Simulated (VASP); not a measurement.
A run of VASP 6.6.1 is set up as follows.

INCAR

```
  PREC = Accurate
  ENCUT = 400
  EDIFF = 1E-6
  ISMEAR = 1
  SIGMA = 0.1
  LREAL = False
  LASPH = True
  NELM = 120
  ALGO = Normal
  ISIF = 2
  LWAVE = False
  LCHARG = False
  LDIPOL = True
  IDIPOL = 3
  DIPOL = 0.5 0.5 0.366
  GGA = PS
  NBANDS = 22
  GGA_COMPAT = False
  NELMDL = -8
```

The input KPOINTS:

```
Automatic mesh
0
Gamma
  12 12 1
```

Contents of POSCAR:

```
Hf
1.0
    3.2702223828      0.0000000000      0.0000000000
   -1.6351111914      2.8320956595      0.0000000000
    0.0000000000      0.0000000000     25.5484903979
Hf
3
Direct
    0.6666666667      0.3333333333      0.2739887912
    0.3333333333      0.6666666667      0.3651366930
    0.6666666667      0.3333333333      0.4602264903
```

Potentials or basis: VASP PAW PBE potentials, release 64 (Hf_pv).

Launch:

```bash
$ cat potpaw_PBE.64/Hf_pv/POTCAR > POTCAR
$ mpirun -np 1 vasp_std > vasp.out
```

Q: What does it give for the band gap on the k mesh?

A: Zero (bands 15 and 16 overlap by 1.29 eV).

Q: What does it give for the largest force?

A: 0.420 eV/Å.

Forces on the atoms (eV/Å):
```
Hf   0.000  0.000 -0.017
Hf   0.000  0.000  0.420
Hf   0.000  0.000 -0.404
```

Caveat: the PAW data sets were made with another functional, which shifts forces and pressure a little; spin-orbit coupling is left out, which moves the levels of the heavy elements.

Timing: the PBEsol single point behind this (3 atoms in its input) needed 4.3 min of wall time on one MPI rank of Intel Xeon 8481C. The host was shared, so the time is rough.
